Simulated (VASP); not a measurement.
# TeAs3F (P6/mmm) in VASP: single point with PBE

Aim: the single point of TeAs3F with PBE.

All numbers are computed with VASP 6.6.1; they aren't measurements. Logs are shortened: lines on timing, memory, paths and dates and some standing lists are left out, and cuts for length are marked.

## 1. The cell of the first run

Symmetry: P6/mmm, No. 191, hexagonal system. The conventional cell has a = 6.020 Å, b = 6.020 Å, c = 9.246 Å, α = 90.00°, β = 90.00°, γ = 120.00°. Within 3.3 Å of Te (site symmetry 6/mmm) lie 6 As at 2.43 Å and 2 F at 3.23 Å. Within 1.9 Å of Te (site symmetry 6/mmm) lie 2 F at 1.40 Å. Within 2.5 Å of As (site symmetry mm2) lie 4 As at 1.82 to 2.43 Å and 1 Te at 2.43 Å. Within 1.9 Å of F (site symmetry 6mm) lie 1 Te at 1.40 Å.

The cell was built from a structure type or drawn by symmetry, and may not be a known phase.

## 2. Single point, PBE

File INCAR:

```
SYSTEM = TeAs3F
ALGO     = Normal         ! electronic algorithm
EDIFF    = 1E-6           ! SCF threshold, eV
ENCUT    = 520            ! plane-wave cutoff, eV
GGA      = PE             ! functional
ISIF     = 2              ! what is computed and relaxed
ISMEAR   = 0              ! smearing method
LASPH    = .TRUE.         ! aspherical terms in the spheres
LCHARG   = .FALSE.        ! write CHGCAR
LREAL    = .FALSE.        ! projectors in reciprocal space
LWAVE    = .FALSE.        ! write WAVECAR
NBANDS   = 39             ! bands
NELM     = 100            ! most SCF steps
PREC     = Accurate       ! precision mode
SIGMA    = 0.1            ! smearing width, eV
```

File KPOINTS:

```
k-points
0
G
  3 3 2
  0 0 0
```

File POSCAR:

```
TeAs3F
1.0
    6.0196190800      0.0000000000      0.0000000000
   -3.0098095400      5.2131430400      0.0000000000
    0.0000000000      0.0000000000      9.2455431900
Te As F
2 6 2
Direct
    0.0000000000      0.0000000000      0.5000000000
    0.0000000000      0.0000000000      0.0000000000
    0.7673717500      0.2326282500      0.5000000000
    0.7673717500      0.5347435000      0.5000000000
    0.4652565000      0.2326282500      0.5000000000
    0.2326282500      0.7673717500      0.5000000000
    0.2326282500      0.4652565000      0.5000000000
    0.5347435000      0.7673717500      0.5000000000
    0.0000000000      0.0000000000      0.8490478800
    0.0000000000      0.0000000000      0.1509521200
```

Potentials or basis: VASP PAW PBE potentials, release 64 (Te, As, F).

On the command line:

```console
$ cat potpaw_PBE.64/Te/POTCAR potpaw_PBE.64/As/POTCAR potpaw_PBE.64/F/POTCAR > POTCAR
$ mpirun -np 1 vasp_std > vasp.out
```

OUTCAR:

```text
SYSTEM = TeAs3F
   EDIFF = 1E-6
   ENCUT = 520
   GGA = PE
   ISIF = 2
   ISMEAR = 0
   LASPH = .TRUE.
   LREAL = .FALSE.
   NELM = 100
   PREC = Accurate

 ion  position               nearest neighbor table
   1  0.000  0.000  0.500-   4 2.43   7 2.43   6 2.43   3 2.43   5 2.43   8 2.43
   2  0.000  0.000  0.000-   9 1.40  10 1.40
   3  0.767  0.233  0.500-   4 1.82   5 1.82   8 2.43   7 2.43   1 2.43
   4  0.767  0.535  0.500-   3 1.82   5 1.82   1 2.43   6 2.43   8 2.43
   5  0.465  0.233  0.500-   4 1.82   3 1.82   6 2.43   1 2.43   7 2.43
   6  0.233  0.767  0.500-   7 1.82   8 1.82   5 2.43   4 2.43   1 2.43
   7  0.233  0.465  0.500-   6 1.82   8 1.82   1 2.43   3 2.43   5 2.43
   8  0.535  0.767  0.500-   7 1.82   6 1.82   3 2.43   1 2.43   4 2.43
   9  0.000  0.000  0.849-   2 1.40
  10  0.000  0.000  0.151-   2 1.40

 -----------------------------------------------------------------------------
|                                                                             |
|           W    W    AA    RRRRR   N    N  II  N    N   GGGG   !!!           |
|           W    W   A  A   R    R  NN   N  II  NN   N  G    G  !!!           |
|           W    W  A    A  R    R  N N  N  II  N N  N  G       !!!           |
|           W WW W  AAAAAA  RRRRR   N  N N  II  N  N N  G  GGG   !            |
|           WW  WW  A    A  R   R   N   NN  II  N   NN  G    G                |
|           W    W  A    A  R    R  N    N  II  N    N   GGGG   !!!           |
|                                                                             |
|     The distance between some ions is very small. Please check the          |
|     nearest-neighbor list in the OUTCAR file.                               |
|     I HOPE YOU KNOW WHAT YOU ARE DOING!                                     |
|                                                                             |
 -----------------------------------------------------------------------------

  LATTYP: Found a hexagonal cell.
 ALAT       =     6.0196190800
 C/A-ratio  =     1.5359017019

  Lattice vectors:

 A1 = (   6.0196190800,   0.0000000000,   0.0000000000)
 A2 = (  -3.0098095400,   5.2131430400,   0.0000000000)
 A3 = (   0.0000000000,   0.0000000000,   9.2455431900)

Analysis of symmetry for initial positions (statically):
=====================================================================
 Subroutine PRICEL returns:
 Original cell was already a primitive cell.

 Routine SETGRP: Setting up the symmetry group for a
 hexagonal supercell.

 Subroutine GETGRP returns: Found 24 space group operations
 (whereof 24 operations were pure point group operations)
 out of a pool of 24 trial point group operations.

The static configuration has the point symmetry D_6h.

Analysis of symmetry for dynamics (positions and initial velocities):
=====================================================================
 Subroutine PRICEL returns:
 Original cell was already a primitive cell.

 Routine SETGRP: Setting up the symmetry group for a
 hexagonal supercell.

 Subroutine GETGRP returns: Found 24 space group operations
 (whereof 24 operations were pure point group operations)
 out of a pool of 24 trial point group operations.

The dynamic configuration has the point symmetry D_6h.

 Subroutine INISYM returns: Found 24 space group operations
 (whereof 24 operations are pure point group operations),
 and found     1 'primitive' translations

----------------------------------------------------------------------------------------

                                     Primitive cell

  volume of cell :     290.1356

  direct lattice vectors                    reciprocal lattice vectors
     6.019619080  0.000000000  0.000000000     0.166123468  0.095911429  0.000000000
    -3.009809540  5.213143040  0.000000000     0.000000000  0.191822859  0.000000000
     0.000000000  0.000000000  9.245543190     0.000000000  0.000000000  0.108160222

  length of vectors
     6.019619080  6.019619076  9.245543190     0.191822858  0.191822859  0.108160222

  position of ions in fractional coordinates (direct lattice)
     0.000000000  0.000000000  0.500000000
[... 24 lines left out ...]

 KPOINTS: k-points

Automatic generation of k-mesh.
 Grid dimensions read from file:
 generate k-points for:    3    3    2

 Generating k-lattice:

  Cartesian coordinates                     Fractional coordinates (reciprocal lattice)
     0.055374489  0.031970476  0.000000000     0.333333333  0.000000000  0.000000000
     0.000000000  0.063940953  0.000000000     0.000000000  0.333333333  0.000000000
     0.000000000  0.000000000  0.054080111     0.000000000  0.000000000  0.500000000

  Length of vectors
     0.063940953  0.063940953  0.054080111

  Shift w.r.t. Gamma in fractional coordinates (k-lattice)
     0.000000000  0.000000000  0.000000000

 Subroutine IBZKPT returns following result:
 ===========================================

 Found      6 irreducible k-points:

 Following reciprocal coordinates:
            Coordinates               Weight
  0.000000  0.000000  0.000000      1.000000
  0.333333  0.000000  0.000000      6.000000
  0.333333  0.333333  0.000000      2.000000
  0.000000  0.000000  0.500000      1.000000
  0.333333  0.000000  0.500000      6.000000
  0.333333  0.333333  0.500000      2.000000
   k-points           NKPTS =      6   k-points in BZ     NKDIM =      6   number of bands    NBANDS=     39
   number of dos      NEDOS =    301   number of ions     NIONS =     10
   total plane-waves  NPLWV = 161280
   dimension x,y,z NGX =    48 NGY =   48 NGZ =   70
   dimension x,y,z NGXF=    96 NGYF=   96 NGZF=  140
   ions per type =               2   6   2
   NGX,Y,Z   is equivalent  to a cutoff of  13.26, 13.26, 12.59 a.u.
   NGXF,Y,Z  is equivalent  to a cutoff of  26.51, 26.51, 25.17 a.u.
 SYSTEM =  TeAs3F
   PREC   = accura    normal or accurate (medium, high low for compatibility)
   ISTART =      0    job   : 0-new  1-cont  2-samecut
   ICHARG =      2    charge: 1-file 2-atom 10-const
   ISPIN  =      1    spin polarized calculation?
   LNONCOLLINEAR =      F non collinear calculations
   LSORBIT =      F    spin-orbit coupling
   LASPH  =      T    aspherical Exc in radial PAW
   ENCUT  =  520.0 eV  38.22 Ry    6.18 a.u.  11.19 11.19 17.19*2*pi/ulx,y,z
   NELM   =    100;   NELMIN=  2; NELMDL= -5     # of ELM steps
   EDIFF  = 0.1E-05   stopping-criterion for ELM
   LREAL  =      F    real-space projection
   EDIFFG = 0.1E-04   stopping-criterion for IOM
   NSW    =      0    number of steps for IOM
   IBRION =     -1    ionic relax: 0-MD 1-quasi-New 2-CG
   NFREE  =      0    steps in history (QN), initial steepest desc. (CG)
   ISIF   =      2    stress and relaxation
   ISYM   =      2    0-nonsym 1-usesym 2-fastsym
   POTIM  = 0.5000    time-step for ionic-motion
   TEBEG  =    0.0;   TEEND  =   0.0 temperature during run
   PSTRESS=    0.0 pullay stress
   NELECT =      56.0000    total number of electrons
   NUPDOWN=      -1.0000    fix difference up-down
   EMIN   =  10.00;   EMAX   =-10.00  energy-range for DOS
   EFERMI =   0.00;   METHOD = LEGACY
   ISMEAR =     0;   SIGMA  =   0.10  broadening in eV -4-tet -1-fermi 0-gaus
   EFERMI_NEDOS =   21; number of points for ismear=-14 and -15
   IALGO  =     38    algorithm
   IMIX   =      4    mixing-type and parameters
     AMIX     =   0.40;   BMIX     =  1.00
     AMIX_MAG =   1.60;   BMIX_MAG =  1.00
  volume/ion in A,a.u.               =      29.01       195.79
  Fermi-wavevector in a.u.,A,eV,Ry     =   0.946100  1.787870 12.178652  0.895106
  Thomas-Fermi vector in A             =   2.074066
   LORBIT       =      0    0 simple, 1 ext, 2 COOP (PROOUT), +10 PAW based schemes
   GGA     = PE    functional components
   LHFCALC =     F    Hartree Fock is set to
   AEXX    =    0.0000 exact exchange contribution
   IVDW    =     0    specifies the selected vdW correction
   LEPSILON=     F    determine dielectric tensor
   LRPA    =     F    only Hartree local field effects (RPA)
 non-spin polarized calculation
 Gauss-broadening in eV      SIGMA  =   0.10
  energy-cutoff  :      520.00
  volume of cell :      290.14
 maximum number of plane-waves:      7847
 NGX is ok and might be reduce to    48
   NGX = 23   NGY = 23   NGZ = 35

 number of electron      56.0000009 magnetization

 Free energy of the ion-electron system (eV)
  ---------------------------------------------------
  ext. energy  EPLUGINS =         0.00000000
  ---------------------------------------------------
  free energy    TOTEN  =        22.03033476 eV

  energy without entropy =       22.08479736  energy(sigma->0) =       22.05756606

 E-fermi :   2.9511     XC(G=0):  -7.1599

 val. band max:        2.9216903607   @ k =   0.3333   0.0000   0.5000
 cond. band min:       3.0753005986   @ k =   0.3333   0.0000   0.0000
 fundamental gap:      0.1536102379
 Fermi energy:         2.9510878423

 k-point     1 :       0.0000    0.0000    0.0000
  band No.  band energies     occupation
      1     -27.7049      2.00000
      2     -26.3553      2.00000
      3     -18.0195      2.00000
      4     -15.9647      2.00000
      5     -12.0916      2.00000
      6     -10.0021      2.00000
[... 241 lines left out ...]
     38       7.5916      0.00000
     39       9.1245      0.00000

------------------------ aborting loop because EDIFF is reached ----------------------------------------

  FORCE on cell =-STRESS in cart. coord.  units (eV):
  Direction    XX          YY          ZZ          XY          YZ          ZX
  --------------------------------------------------------------------------------------
  -------------------------------------------------------------------------------------
  Total      173.4525925    173.4525922    148.6769631      0.0000000      0.0000000      0.0000000
  in kB      957.8341003    957.8340987    821.0189493      0.0000000      0.0000000      0.0000000
  external PRESSURE =     912.2290494 kB  Pullay stress =       0.0000000 kB

 VOLUME and BASIS-vectors are now :
 -----------------------------------------------------------------------------
  energy-cutoff  :      520.00
  volume of cell :      290.14
      direct lattice vectors                 reciprocal lattice vectors
     6.019619080  0.000000000  0.000000000     0.166123468  0.095911429  0.000000000
    -3.009809540  5.213143040  0.000000000     0.000000000  0.191822859  0.000000000
     0.000000000  0.000000000  9.245543190     0.000000000  0.000000000  0.108160222

 POSITION                                       TOTAL-FORCE (eV/Angst)
 -----------------------------------------------------------------------------------
      0.00000      0.00000      4.62277        -0.000000      0.000000      0.000000
      0.00000      0.00000      0.00000        -0.000000      0.000000      0.000000
      3.91912      1.21272      4.62277        25.251418    -14.578913     -0.000000
      3.00981      2.78769      4.62277        -0.000000     29.157826      0.000000
      2.10050      1.21272      4.62277       -25.251418    -14.578913      0.000000
     -0.90931      4.00042      4.62277       -25.251418     14.578913      0.000000
     -0.00000      2.42545      4.62277         0.000000    -29.157826     -0.000000
      0.90931      4.00042      4.62277        25.251418     14.578913      0.000000
      0.00000      0.00000      7.84991        -0.000000      0.000000    -52.605902
      0.00000      0.00000      1.39563        -0.000000     -0.000000     52.605902
 -----------------------------------------------------------------------------------
    total drift:                               -0.000000      0.000000     -0.000000

  FREE ENERGIE OF THE ION-ELECTRON SYSTEM (eV)
  ---------------------------------------------------
  free  energy   TOTEN  =        22.0303347571 eV

  energy  without entropy=       22.0847973614  energy(sigma->0) =       22.05756606
```

Wall time 3.7 min (1 thread of Intel Xeon 8259CL, shared host); peak memory 0.42 GiB.

Results:

- Free energy: 22.0303 eV
- Pressure: 91.2 GPa
- Largest force: 52.606 eV/Å
- Band gap on the k mesh: zero (bands 28 and 29 overlap by 0.58 eV)

Forces in eV/Å, atoms in the order of the input:
```
Te    0.000   0.000   0.000
Te    0.000   0.000   0.000
As   25.251 -14.579   0.000
As    0.000  29.158   0.000
As  -25.251 -14.579   0.000
As  -25.251  14.579   0.000
As    0.000 -29.158   0.000
As   25.251  14.579   0.000
F     0.000   0.000 -52.606
F     0.000   0.000  52.606
```

Levels at points of the mesh, in eV from the Fermi level:
| k point | band 25 | band 26 | band 27 | band 28 | band 29 | band 30 | band 31 | band 32 |
| --- | --- | --- | --- | --- | --- | --- | --- | --- |
| (0.00, 0.00, 0.00) | -1.11 | -1.11 | -0.90 | -0.90 | -0.61 | -0.16 | 0.20 | 0.20 |
| (0.00, 0.00, 0.50) | -1.11 | -1.11 | -0.90 | -0.90 | -0.61 | -0.16 | 0.20 | 0.20 |

Caveat: the k points lie up to 0.40 Å⁻¹ apart, too coarse for converged energies and pressures of a metal; spin-orbit coupling is left out, which moves the levels of the heavy elements; this functional lacks dispersion, which binds the layers, so the pressure and a relaxed spacing across them are unreliable; forces of over 1 eV/Å act on the atoms, so gaps and moduli don't describe the material at rest.
